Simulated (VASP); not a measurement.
# HfS2 in VASP: single point with PBEsol+D3(BJ)

Aim: the single point of HfS2 with PBEsol+D3(BJ).

Everything below comes from runs of VASP 6.6.1. Logs are shortened: lines on timing, memory, paths and dates and some standing lists are left out, and cuts for length are marked.

## 1. The cell of the first run

The cell holds a slab with vacuum, 3 atoms: a = 3.507 Å, b = 3.507 Å, c = 24.700 Å, α = 90.00°, β = 90.00°, γ = 120.00°.

## 2. Single point, PBEsol+D3(BJ)

Input file INCAR:

```
SYSTEM = HfS2
PREC = Accurate ; ENCUT = 400
EDIFF = 1E-6 ; ISMEAR = 0
SIGMA = 0.04 ; LREAL = .False.
LASPH = .True. ; NELM = 120
ALGO = Normal ; ISIF = 2
LWAVE = .False. ; LCHARG = .False.
LDIPOL = .True. ; IDIPOL = 3
DIPOL = 0.5 0.5 0.643 ; GGA = PS
IVDW = 12 ; NBANDS = 18
GGA_COMPAT = .False. ; NELMDL = -8
```

Input file KPOINTS:

```
regular mesh
0
Gamma
  12 12 1
  0 0 0
```

Input file POSCAR:

```
HfS2
1.0
    3.5068484569      0.0000000000      0.0000000000
   -1.7534242285      3.0370198509      0.0000000000
    0.0000000000      0.0000000000     24.7000000000
S Hf
2 1
Direct
    0.6666666667      0.3333333333      0.5832983872
    0.0000000000      0.0000000000      0.7032659035
    0.3333333333      0.6666666667      0.6431784332
```

Potentials or basis: VASP PAW PBE potentials, release 64 (S, Hf_pv).

Launch:

```console
$ cat potpaw_PBE.64/S/POTCAR potpaw_PBE.64/Hf_pv/POTCAR > POTCAR
$ mpirun -np 1 vasp_std > vasp.out
```

OUTCAR:

```text
SYSTEM = HfS2
   PREC = Accurate
   ENCUT = 400
   EDIFF = 1E-6
   ISMEAR = 0
   LREAL = .False.
   LASPH = .True.
   NELM = 120
   ISIF = 2
   GGA = PS
   IVDW = 12
   NELMDL = -8
 IVDW          = 12

 ion  position               nearest neighbor table
   1  0.667  0.333  0.583-   3 2.51   3 2.51   3 2.51
   2  0.000  0.000  0.703-   3 2.51   3 2.51   3 2.51
   3  0.333  0.667  0.643-   1 2.51   1 2.51   1 2.51   2 2.51   2 2.51   2 2.51

  LATTYP: Found a hexagonal cell.
 ALAT       =     3.5068484569
 C/A-ratio  =     7.0433610986

  Lattice vectors:

 A1 = (   3.5068484569,   0.0000000000,   0.0000000000)
 A2 = (  -1.7534242285,   3.0370198509,   0.0000000000)
 A3 = (   0.0000000000,   0.0000000000,  24.7000000000)

Analysis of symmetry for initial positions (statically):
=====================================================================
 Subroutine PRICEL returns:
 Original cell was already a primitive cell.

 Routine SETGRP: Setting up the symmetry group for a
 hexagonal supercell.

 Subroutine GETGRP returns: Found  6 space group operations
 (whereof  6 operations were pure point group operations)
 out of a pool of 24 trial point group operations.

The static configuration has the point symmetry C_3v.

Analysis of symmetry for dynamics (positions and initial velocities):
=====================================================================
 Subroutine PRICEL returns:
 Original cell was already a primitive cell.

 Routine SETGRP: Setting up the symmetry group for a
 hexagonal supercell.

 Subroutine GETGRP returns: Found  6 space group operations
 (whereof  6 operations were pure point group operations)
 out of a pool of 24 trial point group operations.

The dynamic configuration has the point symmetry C_3v.

 Subroutine INISYM returns: Found  6 space group operations
 (whereof  6 operations are pure point group operations),
 and found     1 'primitive' translations

----------------------------------------------------------------------------------------

                                     Primitive cell

  volume of cell :     263.0641

  direct lattice vectors                    reciprocal lattice vectors
     3.506848457  0.000000000  0.000000000     0.285156320  0.164635078  0.000000000
    -1.753424228  3.037019851  0.000000000     0.000000000  0.329270156  0.000000000
     0.000000000  0.000000000 24.700000000     0.000000000  0.000000000  0.040485830

  length of vectors
     3.506848457  3.506848457 24.700000000     0.329270156  0.329270156  0.040485830

  position of ions in fractional coordinates (direct lattice)
[... 84 lines left out ...]
   TEBEG  =    0.0;   TEEND  =   0.0 temperature during run
   PSTRESS=    0.0 pullay stress
   NELECT =      22.0000    total number of electrons
   NUPDOWN=      -1.0000    fix difference up-down
   EMIN   =  10.00;   EMAX   =-10.00  energy-range for DOS
   EFERMI =   0.00;   METHOD = LEGACY
   ISMEAR =     0;   SIGMA  =   0.04  broadening in eV -4-tet -1-fermi 0-gaus
   EFERMI_NEDOS =   21; number of points for ismear=-14 and -15
   IALGO  =     38    algorithm
   IMIX   =      4    mixing-type and parameters
     AMIX     =   0.40;   BMIX     =  1.00
     AMIX_MAG =   1.60;   BMIX_MAG =  1.00
  volume/ion in A,a.u.               =      87.69       591.75
  Fermi-wavevector in a.u.,A,eV,Ry     =   0.715916  1.352884  6.973465  0.512535
  Thomas-Fermi vector in A             =   1.804201
   LORBIT       =      0    0 simple, 1 ext, 2 COOP (PROOUT), +10 PAW based schemes
   GGA     = PS    functional components
   LHFCALC =     F    Hartree Fock is set to
   AEXX    =    0.0000 exact exchange contribution
   IVDW    =    12    specifies the selected vdW correction
   LEPSILON=     F    determine dielectric tensor
   LRPA    =     F    only Hartree local field effects (RPA)
 non-spin polarized calculation
 Gauss-broadening in eV      SIGMA  =   0.04
  energy-cutoff  :      400.00
  volume of cell :      263.06
 maximum number of plane-waves:      4804
 NGX is ok and might be reduce to    24
   NGX = 11   NGY = 11   NGZ = 81

 dipolmoment           0.000000      0.000000     -0.000001 electrons x Angstroem

 number of electron      21.9999998 magnetization

 dipolmoment           0.000000      0.000000      0.001003 electrons x Angstroem

 Free energy of the ion-electron system (eV)
  ---------------------------------------------------
  ext. energy  EPLUGINS =         0.00000000
  ---------------------------------------------------
  free energy    TOTEN  =       -23.98852094 eV

  energy without entropy =      -23.98852094  energy(sigma->0) =      -23.98852094

 E-fermi :  -3.5200     XC(G=0):  -2.7926

 val. band max:       -3.7079714214   @ k =   0.0000   0.0000   0.0000
 cond. band min:      -2.9234592242   @ k =   0.5000   0.0000   0.0000
 fundamental gap:      0.7845121972
 Fermi energy:        -3.5200272935

 k-point     1 :       0.0000    0.0000    0.0000
  band No.  band energies     occupation
      1     -34.2726      2.00000
      2     -34.1303      2.00000
      3     -34.1303      2.00000
      4     -16.9882      2.00000
      5     -15.5155      2.00000
      6      -8.3603      2.00000
[... 376 lines left out ...]
      5     -15.2952      2.00000
      6      -7.7874      2.00000
[... 10 lines left out ...]
     17       4.1554      0.00000
     18       5.4251      0.00000

------------------------ aborting loop because EDIFF is reached ----------------------------------------

 vacuum level on the upper side and lower side of the slab       (xc-potential included)        -0.003        -0.020

 Edisp (eV)   -0.59081

 E8    (eV) :    -0.4037

  FORCE on cell =-STRESS in cart. coord.  units (eV):
  Direction    XX          YY          ZZ          XY          YZ          ZX
  --------------------------------------------------------------------------------------
  -------------------------------------------------------------------------------------
  Total       1.13267     1.13267    -0.09628    -0.00000     0.00000     0.00000
  in kB       6.89846     6.89846    -0.58637    -0.00000     0.00000     0.00000
  external pressure =        4.40 kB  Pullay stress =        0.00 kB

 VOLUME and BASIS-vectors are now :
 -----------------------------------------------------------------------------
  energy-cutoff  :      400.00
  volume of cell :      263.06
      direct lattice vectors                 reciprocal lattice vectors
     3.506848457  0.000000000  0.000000000     0.285156320  0.164635078  0.000000000
    -1.753424228  3.037019851  0.000000000     0.000000000  0.329270156  0.000000000
     0.000000000  0.000000000 24.700000000     0.000000000  0.000000000  0.040485830

 POSITION                                       TOTAL-FORCE (eV/Angst)
 -----------------------------------------------------------------------------------
      1.75342      1.01234     14.40747         0.000000     -0.000000     -0.002569
      0.00000      0.00000     17.37067         0.000000     -0.000000     -0.048293
     -0.00000      2.02468     15.88651        -0.000000      0.000000      0.050862
 -----------------------------------------------------------------------------------
    total drift:                               -0.000000      0.000000      0.000116

  FREE ENERGIE OF THE ION-ELECTRON SYSTEM (eV)
  ---------------------------------------------------
  free  energy   TOTEN  =       -24.5793278970 eV

  energy  without entropy=      -24.5793278970  energy(sigma->0) =      -24.57932790

 vacuum level on the upper side and lower side of the slab         2.315         2.299
```

It used 110 s of CPU time on 1 thread of Intel Xeon 8481C, with other jobs on the host.

What came out:

```yaml
Free_energy: -24.5793 eV
Largest_force: 0.051 eV/Å
Band_gap_on_the_k_mesh: 0.78 eV (least direct gap 1.86 eV)
Dispersion_energy_per_atom: -0.197 eV
```

Forces in eV/Å, atoms in the order of the input:
```
S    0.000  0.000 -0.003
S    0.000  0.000 -0.048
Hf   0.000  0.000  0.051
```

Levels at points of the mesh, in eV from the valence-band top:
| k point | band 8 | band 9 | band 10 | band 11 | band 12 | band 13 | band 14 | band 15 |
| --- | --- | --- | --- | --- | --- | --- | --- | --- |
| (0.00, 0.00, 0.00) | -2.69 | -1.31 | 0.00 | 0.00 | 1.94 | 1.94 | 2.44 | 5.30 |
| (0.50, 0.00, 0.00) | -2.78 | -2.62 | -1.61 | -1.08 | 0.78 | 4.39 | 4.63 | 5.98 |

Caveat: semilocal functionals underestimate gaps, and a narrow one can read as zero; the PAW data sets were made with another functional, which shifts forces and pressure a little; spin-orbit coupling is left out, which moves the levels of the heavy elements.
